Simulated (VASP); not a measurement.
# Ti3S in VASP: a series of runs

Ti3S is run at these levels: PBE; tasks: relaxation of the atoms.

Everything below comes from runs of VASP 6.6.1. Logs are shortened: lines on timing, memory, paths and dates and some standing lists are left out, and cuts for length are marked.

### 1 The cell of the first run

The cell holds a slab with vacuum, 4 atoms: a = 2.908 Å, b = 2.908 Å, c = 19.306 Å, α = 90.00°, β = 90.00°, γ = 90.00°.

### 2 Relaxation of the atoms, PBE

INCAR

```
SYSTEM = Ti3S
PREC = Accurate
ENCUT = 450
EDIFF = 1E-7
ISMEAR = 0
SIGMA = 0.1
LREAL = .False.
LASPH = .True.
NELM = 120
ALGO = Normal
ISIF = 2
LWAVE = .False.
LCHARG = .False.
LDIPOL = .True.
IDIPOL = 3
DIPOL = 0.5 0.5 0.365
GGA = PE
IBRION = 2
NSW = 36
EDIFFG = -0.025
GGA_COMPAT = .False.
NELMIN = 4
NELMDL = -8
```

KPOINTS

```
regular mesh
0
Gamma
  9 9 1
  0 0 0
```

POSCAR

```
Ti3S
1.0
    2.9075446938      0.0000000000      0.0000000000
    0.0000000000      2.9075446938      0.0000000000
    0.0000000000      0.0000000000     19.3059826608
Ti S
3 1
Selective dynamics
Direct
    0.5000000000      0.5000000000      0.2071896609  F F F
    0.0000000000      0.0000000000      0.3057583584  F F F
    0.5000000000      0.5000000000      0.4043297250  F F F
    0.5000000000      0.5000000000      0.5421108495  F F T
```

Potentials or basis: VASP PAW PBE potentials, release 64 (Ti_sv, S).

Run with:

```console
$ cat potpaw_PBE.64/Ti_sv/POTCAR potpaw_PBE.64/S/POTCAR > POTCAR
$ mpirun -np 1 vasp_std > vasp.out
```

OUTCAR:

```text
SYSTEM = Ti3S
   PREC = Accurate
   ENCUT = 450
   EDIFF = 1E-7
   ISMEAR = 0
   LREAL = .False.
   LASPH = .True.
   NELM = 120
   ISIF = 2
   GGA = PE
   IBRION = 2
   NSW = 36
   EDIFFG = -0.025
   NELMIN = 4
   NELMDL = -8

 ion  position               nearest neighbor table
   1  0.500  0.500  0.207-   2 2.80   2 2.80   2 2.80   2 2.80
   2  0.000  0.000  0.306-   1 2.80   1 2.80   1 2.80   1 2.80   3 2.80   3 2.80   3 2.80   3 2.80

   3  0.500  0.500  0.404-   4 2.66   2 2.80   2 2.80   2 2.80   2 2.80
   4  0.500  0.500  0.542-   3 2.66

  LATTYP: Found a simple tetragonal cell.
 ALAT       =     2.9075446938
 C/A-ratio  =     6.6399607552

  Lattice vectors:

 A1 = (   2.9075446938,   0.0000000000,   0.0000000000)
 A2 = (   0.0000000000,   2.9075446938,   0.0000000000)
 A3 = (   0.0000000000,   0.0000000000,  19.3059826608)

Analysis of symmetry for initial positions (statically):
=====================================================================
 Subroutine PRICEL returns:
 Original cell was already a primitive cell.

 Routine SETGRP: Setting up the symmetry group for a
 simple tetragonal supercell.

 Subroutine GETGRP returns: Found  8 space group operations
 (whereof  8 operations were pure point group operations)
 out of a pool of 16 trial point group operations.

The static configuration has the point symmetry C_4v.

Analysis of symmetry for dynamics (positions and initial velocities):
=====================================================================
 Subroutine PRICEL returns:
 Original cell was already a primitive cell.

 Routine SETGRP: Setting up the symmetry group for a
 simple tetragonal supercell.

 Subroutine GETGRP returns: Found  8 space group operations
 (whereof  8 operations were pure point group operations)
 out of a pool of 16 trial point group operations.

The dynamic configuration has the point symmetry C_4v.

Analysis of constrained symmetry for selective dynamics:
=====================================================================
 Subroutine PRICEL returns:
 Original cell was already a primitive cell.

 Routine SETGRP: Setting up the symmetry group for a
 simple tetragonal supercell.

 Subroutine GETGRP returns: Found  8 space group operations
 (whereof  8 operations were pure point group operations)
 out of a pool of 16 trial point group operations.

The constrained configuration has the point symmetry C_4v.

 Subroutine INISYM returns: Found  8 space group operations
 (whereof  8 operations are pure point group operations),
 and found     1 'primitive' translations

----------------------------------------------------------------------------------------

                                     Primitive cell

  volume of cell :     163.2092

  direct lattice vectors                    reciprocal lattice vectors
     2.907544694  0.000000000  0.000000000     0.343932804  0.000000000  0.000000000
     0.000000000  2.907544694  0.000000000     0.000000000  0.343932804  0.000000000
     0.000000000  0.000000000 19.305982661     0.000000000  0.000000000  0.051797415

  length of vectors
     2.907544694  2.907544694 19.305982661     0.343932804  0.343932804  0.051797415

  position of ions in fractional coordinates (direct lattice)
     0.500000000  0.500000000  0.207189661
     0.000000000  0.000000000  0.305758358
     0.500000000  0.500000000  0.404329725
     0.500000000  0.500000000  0.542110849

  ion indices of the primitive-cell ions
   primitive index   ion index
                 1           1
                 2           2
                 3           3
                 4           4

----------------------------------------------------------------------------------------

[... 21 lines left out ...]

 Found     15 irreducible k-points:

 Following reciprocal coordinates:
            Coordinates               Weight
  0.000000  0.000000  0.000000      1.000000
  0.111111  0.000000  0.000000      4.000000
  0.222222  0.000000  0.000000      4.000000
  0.333333  0.000000  0.000000      4.000000
  0.444444  0.000000  0.000000      4.000000
  0.111111  0.111111  0.000000      4.000000
  0.222222  0.111111  0.000000      8.000000
  0.333333  0.111111  0.000000      8.000000
  0.444444  0.111111  0.000000      8.000000
  0.222222  0.222222  0.000000      4.000000
  0.333333  0.222222  0.000000      8.000000
  0.444444  0.222222  0.000000      8.000000
  0.333333  0.333333  0.000000      4.000000
  0.444444  0.333333  0.000000      8.000000
  0.444444  0.444444  0.000000      4.000000
   k-points           NKPTS =     15   k-points in BZ     NKDIM =     15   number of bands    NBANDS=     25
   number of dos      NEDOS =    301   number of ions     NIONS =      4
   total plane-waves  NPLWV =  56000
   dimension x,y,z NGX =    20 NGY =   20 NGZ =  140
   dimension x,y,z NGXF=    40 NGYF=   40 NGZF=  280
   ions per type =               3   1
   NGX,Y,Z   is equivalent  to a cutoff of  11.44, 11.44, 12.06 a.u.
   NGXF,Y,Z  is equivalent  to a cutoff of  22.87, 22.87, 24.11 a.u.
 SYSTEM =  Ti3S
   PREC   = accura    normal or accurate (medium, high low for compatibility)
   ISTART =      0    job   : 0-new  1-cont  2-samecut
   ICHARG =      2    charge: 1-file 2-atom 10-const
   ISPIN  =      1    spin polarized calculation?
   LNONCOLLINEAR =      F non collinear calculations
   LSORBIT =      F    spin-orbit coupling
   LASPH  =      T    aspherical Exc in radial PAW
   ENCUT  =  450.0 eV  33.07 Ry    5.75 a.u.   5.03  5.03 33.39*2*pi/ulx,y,z
   NELM   =    120;   NELMIN=  4; NELMDL= -8     # of ELM steps
   EDIFF  = 0.1E-06   stopping-criterion for ELM
   LREAL  =      F    real-space projection
   EDIFFG = -.3E-01   stopping-criterion for IOM
   NSW    =     36    number of steps for IOM
   IBRION =      2    ionic relax: 0-MD 1-quasi-New 2-CG
   NFREE  =      1    steps in history (QN), initial steepest desc. (CG)
   ISIF   =      2    stress and relaxation
   ISYM   =      2    0-nonsym 1-usesym 2-fastsym
   POTIM  = 0.5000    time-step for ionic-motion
   TEBEG  =    0.0;   TEEND  =   0.0 temperature during run
   PSTRESS=    0.0 pullay stress
   NELECT =      42.0000    total number of electrons
   NUPDOWN=      -1.0000    fix difference up-down
   EMIN   =  10.00;   EMAX   =-10.00  energy-range for DOS
   EFERMI =   0.00;   METHOD = LEGACY
   ISMEAR =     0;   SIGMA  =   0.10  broadening in eV -4-tet -1-fermi 0-gaus
   EFERMI_NEDOS =   21; number of points for ismear=-14 and -15
   IALGO  =     38    algorithm
   IMIX   =      4    mixing-type and parameters
     AMIX     =   0.40;   BMIX     =  1.00
     AMIX_MAG =   1.60;   BMIX_MAG =  1.00
  volume/ion in A,a.u.               =      40.80       275.35
  Fermi-wavevector in a.u.,A,eV,Ry     =   1.041301  1.967774 14.752908  1.084308
  Thomas-Fermi vector in A             =   2.175916
   LORBIT       =      0    0 simple, 1 ext, 2 COOP (PROOUT), +10 PAW based schemes
   GGA     = PE    functional components
   LHFCALC =     F    Hartree Fock is set to
   AEXX    =    0.0000 exact exchange contribution
   IVDW    =     0    specifies the selected vdW correction
   LEPSILON=     F    determine dielectric tensor
   LRPA    =     F    only Hartree local field effects (RPA)
 conjugate gradient relaxation of ions
 non-spin polarized calculation
 Gauss-broadening in eV      SIGMA  =   0.10
  energy-cutoff  :      450.00
  volume of cell :      163.21
 maximum number of plane-waves:      3564
   NGX = 11   NGY = 11   NGZ = 67

--------------------------------------- Ionic step        1  -------------------------------------------

 number of electron      42.0000031 magnetization

 Free energy of the ion-electron system (eV)
  ---------------------------------------------------
  ext. energy  EPLUGINS =         0.00000000
  ---------------------------------------------------
  free energy    TOTEN  =       -26.20263500 eV

  energy without entropy =      -26.16757359  energy(sigma->0) =      -26.18510430

------------------------ aborting loop because EDIFF is reached ----------------------------------------

  FORCE on cell =-STRESS in cart. coord.  units (eV):
  Direction    XX          YY          ZZ          XY          YZ          ZX
  --------------------------------------------------------------------------------------
  -------------------------------------------------------------------------------------
  Total       -2.5448207     -2.5448207     -2.6810976      0.0000000      0.0000000      0.0000000
  in kB      -24.9817614    -24.9817614    -26.3195522      0.0000000      0.0000000      0.0000000
  external PRESSURE =     -25.4276917 kB  Pullay stress =       0.0000000 kB
[... 133 lines left out ...]
  FREE ENERGIE OF THE ION-ELECTRON SYSTEM (eV)
  ---------------------------------------------------
  free  energy   TOTEN  =       -26.0995590398 eV

  energy  without entropy=      -26.0583989934  energy(sigma->0) =      -26.07897902

 dipolmoment           0.000000      0.000000     -0.205554 electrons x Angstroem

--------------------------------------- Ionic step        5  -------------------------------------------

 number of electron      42.0000032 magnetization

------------------------ aborting loop because EDIFF is reached ----------------------------------------
[... 71 lines left out ...]
--------------------------------------- Ionic step        7  -------------------------------------------

 number of electron      42.0000030 magnetization

 dipolmoment           0.000000      0.000000      0.099576 electrons x Angstroem

 Free energy of the ion-electron system (eV)
  ---------------------------------------------------
  ext. energy  EPLUGINS =         0.00000000
  ---------------------------------------------------
  free energy    TOTEN  =       -26.46597233 eV

  energy without entropy =      -26.42760294  energy(sigma->0) =      -26.44678764

 E-fermi :   0.5397     XC(G=0):  -5.6791

 val. band max:        0.5339863981   @ k =   0.0000   0.0000   0.0000
 cond. band min:       0.5415522264   @ k =   0.3333   0.0000   0.0000
 fundamental gap:      0.0075658283
 Fermi energy:         0.5396793853

 k-point     1 :       0.0000    0.0000    0.0000
  band No.  band energies     occupation
      1     -56.2485      2.00000
      2     -56.1183      2.00000
      3     -55.7582      2.00000
      4     -32.6686      2.00000
      5     -32.4494      2.00000
      6     -32.2849      2.00000
[... 409 lines left out ...]
     24       2.7507      0.00000
     25       2.8497      0.00000

------------------------ aborting loop because EDIFF is reached ----------------------------------------

 vacuum level on the upper side and lower side of the slab       (xc-potential included)         0.899        -1.289

  FORCE on cell =-STRESS in cart. coord.  units (eV):
  Direction    XX          YY          ZZ          XY          YZ          ZX
  --------------------------------------------------------------------------------------
  -------------------------------------------------------------------------------------
  Total       -1.2349029     -1.2349029      0.9323670      0.0000000      0.0000000     -0.0000000
  in kB      -12.1226815    -12.1226815      9.1527747      0.0000000      0.0000000     -0.0000000
  external PRESSURE =      -5.0308628 kB  Pullay stress =       0.0000000 kB
[... 19 lines left out ...]
  FREE ENERGIE OF THE ION-ELECTRON SYSTEM (eV)
  ---------------------------------------------------
  free  energy   TOTEN  =       -26.4659723335 eV

  energy  without entropy=      -26.4276029434  energy(sigma->0) =      -26.44678764

 reached required accuracy - stopping structural energy minimisation

 vacuum level on the upper side and lower side of the slab         6.277         4.030
```

It took 4.7 min on 1 thread of Intel Xeon 6975P-C (Granite Rapids), shared host; peak memory 0.24 GiB.

Results:

* Free energy: -26.4660 eV
* Energy gained by relaxing: 65.8 meV/atom
* Ionic steps: 7
* Band gap on the k mesh: zero (bands 21 and 22 overlap by 0.97 eV)

The path:
```
step  energy change (eV)  largest force on free atoms (eV/Å)  pressure (GPa)
   1              0.0000                              1.2481           -2.54
   2             -0.0715                              1.1263           -2.31
   3             -0.2321                              0.5779           -1.30
   4              0.1031                              3.3909            3.04
   5             -0.2557                              0.3088           -0.90
   6             -0.2631                              0.0574           -0.42
   7             -0.2633                              0.0059           -0.50
```

Final structure:
```cif
data_structure
_symmetry_space_group_name_H-M 'P 1'
_symmetry_Int_Tables_number 1
_cell_length_a 2.9075
_cell_length_b 2.9075
_cell_length_c 19.3060
_cell_angle_alpha 90.000
_cell_angle_beta 90.000
_cell_angle_gamma 90.000
_cell_volume 163.21
loop_
_atom_site_label
_atom_site_type_symbol
_atom_site_fract_x
_atom_site_fract_y
_atom_site_fract_z
_atom_site_occupancy
Ti1 Ti 0.50000 0.50000 0.20719 1
Ti2 Ti 0.00000 0.00000 0.30576 1
Ti3 Ti 0.50000 0.50000 0.40433 1
S1 S 0.50000 0.50000 0.52450 1
```

Levels at points of the mesh, in eV from the Fermi level:
| k point | band 19 | band 20 | band 21 | band 22 | band 23 | band 24 |
| --- | --- | --- | --- | --- | --- | --- |
| (0.00, 0.00, 0.00) | -0.57 | -0.01 | 0.66 | 0.66 | 0.81 | 1.34 |

### 3 Relaxation of the atoms, PBE

INCAR

```
SYSTEM = Ti3S
  ALGO = Normal
  DIPOL = 0.5 0.5 0.346
  EDIFF = 1E-7
  EDIFFG = -0.025
  ENCUT = 450
  GGA = PE
  GGA_COMPAT = .FALSE.
  IBRION = 2
  IDIPOL = 3
  ISIF = 2
  ISMEAR = 0
  LASPH = .TRUE.
  LCHARG = .FALSE.
  LDIPOL = .TRUE.
  LREAL = .FALSE.
  LWAVE = .FALSE.
  NELM = 120
  NELMDL = -8
  NELMIN = 4
  NSW = 36
  PREC = Accurate
  SIGMA = 0.1
```

KPOINTS

```
k-points
0
G
  9 9 1
  0 0 0
```

Edit POSCAR of step 2 so:

```diff
@@ -12,2 +12,2 @@
     0.5000000000      0.5000000000      0.4043297250  F F F
-    0.5000000000      0.5000000000      0.5421108495  F F T
+    1.0000000000      1.0000000000      0.4656701548  F F T
```

Potentials or basis: VASP PAW PBE potentials, release 64 (Ti_sv, S).

Run with:

```console
$ cat potpaw_PBE.64/Ti_sv/POTCAR potpaw_PBE.64/S/POTCAR > POTCAR
$ mpirun -np 1 vasp_std > vasp.out
```

It took 91 s on 1 thread of Intel Xeon 6975P-C (Granite Rapids), shared host; peak memory 0.24 GiB.

The run converged. Its results:

| Quantity | Value |
| --- | --- |
| Free energy | -28.3046 eV |
| Energy gained by relaxing | 0.6 meV/atom |
| Ionic steps | 3 |
| Band gap on the k mesh | zero (bands 21 and 22 overlap by 0.18 eV) |

The path:
| step | energy change (eV) | largest force on free atoms (eV/Å) | pressure (GPa) |
| --- | --- | --- | --- |
| 1 | 0.0000 | 0.1922 | 4.35 |
| 2 | -0.0015 | 0.1260 | 4.46 |
| 3 | -0.0026 | 0.0122 | 4.64 |

Final structure:
```yaml
crystal:
  lattice:
    - [2.90754, 0.00000, 0.00000]
    - [0.00000, 2.90754, 0.00000]
    - [0.00000, 0.00000, 19.30598]
  atoms:
    - { symbol: Ti, position: [0.50000, 0.50000, 0.20719] }
    - { symbol: Ti, position: [0.00000, 0.00000, 0.30576] }
    - { symbol: Ti, position: [0.50000, 0.50000, 0.40433] }
    - { symbol: S, position: [0.00000, 0.00000, 0.46437] }
```

Levels at points of the mesh, in eV from the Fermi level:
```tsv
k point	band 19	band 20	band 21	band 22	band 23	band 24
(0.00, 0.00, 0.00)	-1.44	-0.99	-0.02	0.57	1.21	1.21
```
